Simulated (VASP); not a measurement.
Write the native input for VASP 6.6.1 that does the following.

```yaml
Task: single point
Functional: LDA
Potentials_or_basis: VASP PAW LDA potentials, release 64 (Cu)
Cutoff: 600 eV
k_mesh: 20 × 20 × 20
Occupations: gaussian, width 0.1 eV
Spin: no spin polarisation
Dipole_correction: no
Further_INCAR_settings: ALGO = Normal; EDIFF = 1e-06; NBANDS = 12
```

The structure of Cu lies in POSCAR:

```
Cu
1.0
    0.0000000000      1.7589678522      1.7589678522
    1.7589678522      0.0000000000      1.7589678522
    1.7589678522      1.7589678522      0.0000000000
Cu
1
Direct
    0.0000000000      0.0000000000      0.0000000000
```

The input as run:

INCAR

```
SYSTEM = Cu
PREC = Accurate
ENCUT = 600
EDIFF = 1E-6
ISMEAR = 0
SIGMA = 0.1
LREAL = .False.
LASPH = .True.
NELM = 120
ALGO = Normal
ISIF = 2
LWAVE = .False.
LCHARG = .True.
LELF = .True.
LVHAR = .True.
NBANDS = 12
GGA_COMPAT = .False.
```

KPOINTS

```
regular mesh
0
Gamma
  20 20 20
  0 0 0
```

Potentials or basis: VASP PAW LDA potentials, release 64 (Cu).

The run is started by

```bash
$ cat potpaw_LDA.64/Cu/POTCAR > POTCAR
$ mpirun -np 1 vasp_std > vasp.out
```

Results of the run:

The pressure is 1.0 GPa and the band gap on the k mesh is zero (an odd number of electrons rules out a gap without spin polarisation).

Wall time 25 s on 1 thread of Intel Xeon 8481C, with other jobs on the host, peak memory 0.15 GiB.
